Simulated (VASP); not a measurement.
# W (Pm-3m) in VASP: notebook

The runs below take W through single point, with LDA.

Everything below comes from runs of VASP 6.6.1. Logs are shortened: lines on timing, memory, paths and dates and some standing lists are left out, and cuts for length are marked.

### 1 The cell of the first run

Symmetry: Pm-3m, No. 221, cubic system. Conventional cell: a = 2.593 Å, b = 2.593 Å, c = 2.593 Å, α = 90.00°, β = 90.00°, γ = 90.00°. Within 3.4 Å of W (site symmetry m-3m) lie 6 W at 2.59 Å.

This isn't the form of W at room conditions, which is bcc.

### 2 Single point, LDA

INCAR

```
SYSTEM = W
  PREC = Accurate
  ENCUT = 500
  EDIFF = 1E-6
  ISMEAR = -1
  SIGMA = 0.1
  LREAL = .False.
  LASPH = .True.
  NELM = 120
  ALGO = Normal
  ISIF = 2
  LWAVE = .False.
  LCHARG = .False.
  GGA = CA
  NBANDS = 13
  GGA_COMPAT = .False.
```

KPOINTS

```
regular mesh
0
Gamma
  20 20 20
  0 0 0
```

POSCAR

```
W
1.0
    2.5927341793      0.0000000000      0.0000000000
    0.0000000000      2.5927341793      0.0000000000
    0.0000000000      0.0000000000      2.5927341793
W
1
Direct
    0.0000000000      0.0000000000      0.0000000000
```

Potentials or basis: VASP PAW LDA potentials, release 64 (W_sv).

Launch:

```sh
> cat potpaw_LDA.64/W_sv/POTCAR > POTCAR
> mpirun -np 1 vasp_std > vasp.out
```

OUTCAR:

```text
SYSTEM = W
   PREC = Accurate
   ENCUT = 500
   EDIFF = 1E-6
   ISMEAR = -1
   LREAL = .False.
   LASPH = .True.
   NELM = 120
   ISIF = 2
   GGA = CA

 ion  position               nearest neighbor table
   1  0.000  0.000  0.000-

  LATTYP: Found a simple cubic cell.
 ALAT       =     2.5927341793

  Lattice vectors:

 A1 = (   2.5927341793,   0.0000000000,   0.0000000000)
 A2 = (   0.0000000000,   2.5927341793,   0.0000000000)
 A3 = (   0.0000000000,   0.0000000000,   2.5927341793)

Analysis of symmetry for initial positions (statically):
=====================================================================
 Subroutine PRICEL returns:
 Original cell was already a primitive cell.

 Routine SETGRP: Setting up the symmetry group for a
 simple cubic supercell.

 Subroutine GETGRP returns: Found 48 space group operations
 (whereof 48 operations were pure point group operations)
 out of a pool of 48 trial point group operations.

The static configuration has the point symmetry O_h .

Analysis of symmetry for dynamics (positions and initial velocities):
=====================================================================
 Subroutine PRICEL returns:
 Original cell was already a primitive cell.

 Routine SETGRP: Setting up the symmetry group for a
 simple cubic supercell.

 Subroutine GETGRP returns: Found 48 space group operations
 (whereof 48 operations were pure point group operations)
 out of a pool of 48 trial point group operations.

The dynamic configuration has the point symmetry O_h .

 Subroutine INISYM returns: Found 48 space group operations
 (whereof 48 operations are pure point group operations),
 and found     1 'primitive' translations

----------------------------------------------------------------------------------------

                                     Primitive cell

  volume of cell :      17.4291

  direct lattice vectors                    reciprocal lattice vectors
     2.592734179  0.000000000  0.000000000     0.385693222  0.000000000  0.000000000
     0.000000000  2.592734179  0.000000000     0.000000000  0.385693222  0.000000000
     0.000000000  0.000000000  2.592734179     0.000000000  0.000000000  0.385693222

  length of vectors
     2.592734179  2.592734179  2.592734179     0.385693222  0.385693222  0.385693222

  position of ions in fractional coordinates (direct lattice)
     0.000000000  0.000000000  0.000000000

  ion indices of the primitive-cell ions
   primitive index   ion index
                 1           1

----------------------------------------------------------------------------------------

 KPOINTS: regular mesh

Automatic generation of k-mesh.
 Grid dimensions read from file:
 generate k-points for:   20   20   20

 Generating k-lattice:

  Cartesian coordinates                     Fractional coordinates (reciprocal lattice)
     0.019284661  0.000000000  0.000000000     0.050000000  0.000000000  0.000000000
     0.000000000  0.019284661  0.000000000     0.000000000  0.050000000  0.000000000
     0.000000000  0.000000000  0.019284661     0.000000000  0.000000000  0.050000000

  Length of vectors
     0.019284661  0.019284661  0.019284661

  Shift w.r.t. Gamma in fractional coordinates (k-lattice)
     0.000000000  0.000000000  0.000000000

 Subroutine IBZKPT returns following result:
 ===========================================

 Found    286 irreducible k-points:

 Following reciprocal coordinates:
            Coordinates               Weight
  0.000000  0.000000  0.000000      1.000000
  0.050000  0.000000  0.000000      6.000000
  0.100000  0.000000  0.000000      6.000000
  0.150000  0.000000  0.000000      6.000000
  0.200000  0.000000  0.000000      6.000000
  0.250000  0.000000  0.000000      6.000000
[... 16 lines left out ...]
  0.150000  0.100000  0.000000     24.000000
  0.200000  0.100000  0.000000     24.000000
 [... further k-points ...]
   k-points           NKPTS =    286   k-points in BZ     NKDIM =    286   number of bands    NBANDS=     13
   number of dos      NEDOS =    301   number of ions     NIONS =      1
   total plane-waves  NPLWV =   8000
   dimension x,y,z NGX =    20 NGY =   20 NGZ =   20
   dimension x,y,z NGXF=    40 NGYF=   40 NGZF=   40
   ions per type =               1
   NGX,Y,Z   is equivalent  to a cutoff of  12.82, 12.82, 12.82 a.u.
   NGXF,Y,Z  is equivalent  to a cutoff of  25.65, 25.65, 25.65 a.u.
 SYSTEM =  W
   PREC   = accura    normal or accurate (medium, high low for compatibility)
   ISTART =      0    job   : 0-new  1-cont  2-samecut
   ICHARG =      2    charge: 1-file 2-atom 10-const
   ISPIN  =      1    spin polarized calculation?
   LNONCOLLINEAR =      F non collinear calculations
   LSORBIT =      F    spin-orbit coupling
   LASPH  =      T    aspherical Exc in radial PAW
   ENCUT  =  500.0 eV  36.75 Ry    6.06 a.u.   4.73  4.73  4.73*2*pi/ulx,y,z
   NELM   =    120;   NELMIN=  2; NELMDL= -5     # of ELM steps
   EDIFF  = 0.1E-05   stopping-criterion for ELM
   LREAL  =      F    real-space projection
   EDIFFG = 0.1E-04   stopping-criterion for IOM
   NSW    =      0    number of steps for IOM
   IBRION =     -1    ionic relax: 0-MD 1-quasi-New 2-CG
   NFREE  =      0    steps in history (QN), initial steepest desc. (CG)
   ISIF   =      2    stress and relaxation
   ISYM   =      2    0-nonsym 1-usesym 2-fastsym
   POTIM  = 0.5000    time-step for ionic-motion
   TEBEG  =    0.0;   TEEND  =   0.0 temperature during run
   PSTRESS=    0.0 pullay stress
   NELECT =      14.0000    total number of electrons
   NUPDOWN=      -1.0000    fix difference up-down
   EMIN   =  10.00;   EMAX   =-10.00  energy-range for DOS
   EFERMI =   0.00;   METHOD = LEGACY
   ISMEAR =    -1;   SIGMA  =   0.10  broadening in eV -4-tet -1-fermi 0-gaus
   EFERMI_NEDOS =   21; number of points for ismear=-14 and -15
   IALGO  =     38    algorithm
   IMIX   =      4    mixing-type and parameters
     AMIX     =   0.40;   BMIX     =  1.00
     AMIX_MAG =   1.60;   BMIX_MAG =  1.00
  volume/ion in A,a.u.               =      17.43       117.62
  Fermi-wavevector in a.u.,A,eV,Ry     =   1.521807  2.875798 31.509677  2.315896
  Thomas-Fermi vector in A             =   2.630472
   LORBIT       =      0    0 simple, 1 ext, 2 COOP (PROOUT), +10 PAW based schemes
   GGA     = CA    functional components
   LHFCALC =     F    Hartree Fock is set to
   AEXX    =    0.0000 exact exchange contribution
   IVDW    =     0    specifies the selected vdW correction
   LEPSILON=     F    determine dielectric tensor
   LRPA    =     F    only Hartree local field effects (RPA)
 non-spin polarized calculation
  energy-cutoff  :      500.00
  volume of cell :       17.43
 maximum number of plane-waves:       466
 NGX is ok and might be reduce to    20

 number of electron      14.0000004 magnetization

 Free energy of the ion-electron system (eV)
  ---------------------------------------------------
  ext. energy  EPLUGINS =         0.00000000
  ---------------------------------------------------
  free energy    TOTEN  =       -12.66695804 eV

  energy without entropy =      -12.64055210  energy(sigma->0) =      -12.65375507

 E-fermi :   9.8590     XC(G=0): -13.1523

 val. band max:        9.8379161644   @ k =   0.3500   0.2500   0.1500
 cond. band min:       9.8685850340   @ k =   0.5000   0.2500   0.1000
 fundamental gap:      0.0306688696
 Fermi energy:         9.8589836912

 k-point     1 :       0.0000    0.0000    0.0000
  band No.  band energies     occupation
      1     -63.7638      2.00000
      2     -27.5396      2.00000
      3     -27.5396      2.00000
      4     -27.5396      2.00000
      5       1.1313      2.00000
      6       5.2854      2.00000
      7       5.2855      2.00000
      8      14.8440      0.00000
      9      14.8440      0.00000
     10      14.8440      0.00000
     11      24.9791      0.00000
     12      24.9791      0.00000
     13      24.9791      0.00000

 k-point     2 :       0.0500    0.0000    0.0000
  band No.  band energies     occupation
      1     -63.7609      2.00000
      2     -27.5796      2.00000
      3     -27.5363      2.00000
      4     -27.5363      2.00000
      5       1.2182      2.00000
      6       5.3077      2.00000
      7       5.3794      2.00000
      8      14.6918      0.00000
      9      14.6918      0.00000
     10      14.8543      0.00000
     11      24.5077      0.00000
     12      25.1743      0.00000
     13      25.1743      0.00000

 k-point     3 :       0.1000    0.0000    0.0000
  band No.  band energies     occupation
      1     -63.7523      2.00000
      2     -27.6946      2.00000
      3     -27.5266      2.00000
      4     -27.5266      2.00000
      5       1.4672      2.00000
      6       5.3730      2.00000
      7       5.6607      2.00000
      8      14.2791      0.00000
      9      14.2791      0.00000
     10      14.8844      0.00000
     11      23.4250      0.00000
     12      25.7108      0.00000
     13      25.7108      0.00000
[... 305 lines left out ...]
 k-point    23 :       0.1500    0.1000    0.0000
  band No.  band energies     occupation
      1     -63.7277      2.00000
      2     -27.8565      2.00000
      3     -27.6643      2.00000
      4     -27.4987      2.00000
      5       2.1866      2.00000
      6       5.7531      2.00000
      7       6.2991      2.00000
      8      13.0627      0.00000
      9      13.7254      0.00000
     10      14.4267      0.00000
     11      22.8418      0.00000
     12      24.8430      0.00000
     13      27.2383      0.00000

 k-point    24 :       0.2000    0.1000    0.0000
  band No.  band energies     occupation
      1     -63.7109      2.00000
      2     -28.0717      2.00000
      3     -27.6444      2.00000
      4     -27.4797      2.00000
      5       2.6531      2.00000
      6       5.9014      2.00000
      7       6.8926      2.00000
      8      12.4167      0.00000
      9      13.1090      0.00000
     10      14.4839      0.00000
     11      21.6438      0.00000
     12      25.5644      0.00000
     13      28.1445      0.00000

 [... further k-points ...]

------------------------ aborting loop because EDIFF is reached ----------------------------------------

  FORCE on cell =-STRESS in cart. coord.  units (eV):
  Direction    XX          YY          ZZ          XY          YZ          ZX
  --------------------------------------------------------------------------------------
  -------------------------------------------------------------------------------------
  Total        0.1576899      0.1576899      0.1576899      0.0000000      0.0000000     -0.0000000
  in kB       14.4957467     14.4957467     14.4957467      0.0000000      0.0000000     -0.0000000
  external PRESSURE =      14.4957467 kB  Pullay stress =       0.0000000 kB

 VOLUME and BASIS-vectors are now :
 -----------------------------------------------------------------------------
  energy-cutoff  :      500.00
  volume of cell :       17.43
      direct lattice vectors                 reciprocal lattice vectors
     2.592734179  0.000000000  0.000000000     0.385693222  0.000000000  0.000000000
     0.000000000  2.592734179  0.000000000     0.000000000  0.385693222  0.000000000
     0.000000000  0.000000000  2.592734179     0.000000000  0.000000000  0.385693222

 POSITION                                       TOTAL-FORCE (eV/Angst)
 -----------------------------------------------------------------------------------
      0.00000      0.00000      0.00000         0.000000      0.000000      0.000000
 -----------------------------------------------------------------------------------
    total drift:                                0.000000      0.000000      0.000000

  FREE ENERGIE OF THE ION-ELECTRON SYSTEM (eV)
  ---------------------------------------------------
  free  energy   TOTEN  =       -12.6669580387 eV

  energy  without entropy=      -12.6405521040  energy(sigma->0) =      -12.65375507
```

It took 32 s on 1 thread of Intel Xeon 8481C, shared host; peak memory 0.16 GiB.

Results:

| Property | Result |
| --- | --- |
| Free energy | -12.6670 eV |
| Pressure | 1.4 GPa |
| Band gap on the k mesh | zero (bands 7 and 8 overlap by 2.93 eV) |

Caveat: spin-orbit coupling is left out, which moves the levels of the heavy elements.

### 3 Single point, LDA, non-collinear spin, zero start, spin-orbit coupling

INCAR

```
ALGO = Normal
EDIFF = 1E-6
ENCUT = 500
GGA = CA
GGA_COMPAT = F
ISIF = 2
ISMEAR = -1
LASPH = T
LCHARG = F
LMAXMIX = 4
LORBIT = 11
LORBMOM = T
LREAL = F
LSORBIT = T
LWAVE = F
MAGMOM = 0 0 0
NBANDS = 25
NELM = 200
PREC = Accurate
SIGMA = 0.1
```

KPOINTS

```
k-points
0
Gamma
  12 12 12
```

POSCAR is that of step 2.

Potentials or basis: VASP PAW LDA potentials, release 64 (W_sv).

Launch:

```sh
> cat potpaw_LDA.64/W_sv/POTCAR > POTCAR
> mpirun -np 1 vasp_ncl > vasp.out
```

OUTCAR:

```text
EDIFF = 1E-6
   ENCUT = 500
   GGA = CA
   ISIF = 2
   ISMEAR = -1
   LASPH = T
   LORBIT = 11
   LREAL = F
   LSORBIT = T
   NELM = 200
   PREC = Accurate

 ion  position               nearest neighbor table
   1  0.000  0.000  0.000-

  LATTYP: Found a simple cubic cell.
 ALAT       =     2.5927341793

  Lattice vectors:

 A1 = (   2.5927341793,   0.0000000000,   0.0000000000)
 A2 = (   0.0000000000,   2.5927341793,   0.0000000000)
 A3 = (   0.0000000000,   0.0000000000,   2.5927341793)

Analysis of symmetry for initial positions (statically):
=====================================================================
 Subroutine PRICEL returns:
 Original cell was already a primitive cell.

 Routine SETGRP: Setting up the symmetry group for a
 simple cubic supercell.

 Subroutine GETGRP returns: Found 48 space group operations
 (whereof 48 operations were pure point group operations)
 out of a pool of 48 trial point group operations.

The static configuration has the point symmetry O_h .

Analysis of symmetry for dynamics (positions and initial velocities):
=====================================================================
 Subroutine PRICEL returns:
 Original cell was already a primitive cell.

[... 878 lines left out ...]
  free  energy   TOTEN  =       -13.5314509597 eV

  energy  without entropy=      -13.5117536430  energy(sigma->0) =      -13.52160230

 orbital moment (x)

 # of ion     p       d       tot
 ----------------------------------------
  1         0.000  -0.000  -0.000
 ----------------------------------------
            0.000  -0.000  -0.000

 orbital moment (y)

 # of ion     p       d       tot
 ----------------------------------------
  1         0.000   0.000   0.000
 ----------------------------------------
            0.000   0.000   0.000

 orbital moment (z)

 # of ion     p       d       tot
 ----------------------------------------
  1         0.000   0.000   0.000
 ----------------------------------------
            0.000   0.000   0.000

 Spin-Orbit-Coupling matrix elements

 Ion:    1  E_soc:     -1.6741572
 l=   1
     0.0000000    -0.2390830    -0.2390830
    -0.2390830     0.0000000    -0.2390830
    -0.2390830    -0.2390830     0.0000000
 l=   2
     0.0000000    -0.0046987     0.0000000    -0.0046987    -0.0352445
    -0.0046987     0.0000000    -0.0264334    -0.0046987    -0.0088111
     0.0000000    -0.0264334     0.0000000    -0.0264334     0.0000000
    -0.0046987    -0.0046987    -0.0264334     0.0000000    -0.0088111
    -0.0352445    -0.0088111     0.0000000    -0.0088111     0.0000000
 l=   3
     0.0000000     0.0000000     0.0000000     0.0000000     0.0000000     0.0000000     0.0000000
     0.0000000     0.0000000     0.0000000     0.0000000     0.0000000     0.0000000     0.0000000
     0.0000000     0.0000000     0.0000000     0.0000000     0.0000000     0.0000000     0.0000000
     0.0000000     0.0000000     0.0000000     0.0000000     0.0000000     0.0000000     0.0000000
     0.0000000     0.0000000     0.0000000     0.0000000     0.0000000     0.0000000     0.0000000
     0.0000000     0.0000000     0.0000000     0.0000000     0.0000000     0.0000000     0.0000000
     0.0000000     0.0000000     0.0000000     0.0000000     0.0000000     0.0000000     0.0000000

 total charge

# of ion       s       p       d       tot
------------------------------------------
    1        2.463   6.244   3.556  12.263

 magnetization (x)

# of ion       s       p       d       tot
------------------------------------------
    1        0.000   0.000  -0.000  -0.000

 magnetization (y)

# of ion       s       p       d       tot
------------------------------------------
    1        0.000   0.000   0.000   0.000

 magnetization (z)

# of ion       s       p       d       tot
------------------------------------------
    1        0.000  -0.000  -0.000  -0.000
```

It took 48 s on 1 thread of Intel Xeon 8481C, shared host; peak memory 0.18 GiB.

Results:

* Free energy: -13.5315 eV
* Pressure: 1.9 GPa
* Net moment: 0.00 μB per cell
* Valence electrons inside the program's atomic spheres: W 12.26

Moments on the atoms (μB; x, y, z):
```
W   0.00 0.00 0.00
```

The gap in the log of VASP goes by the Fermi energy; the results here count the filled bands.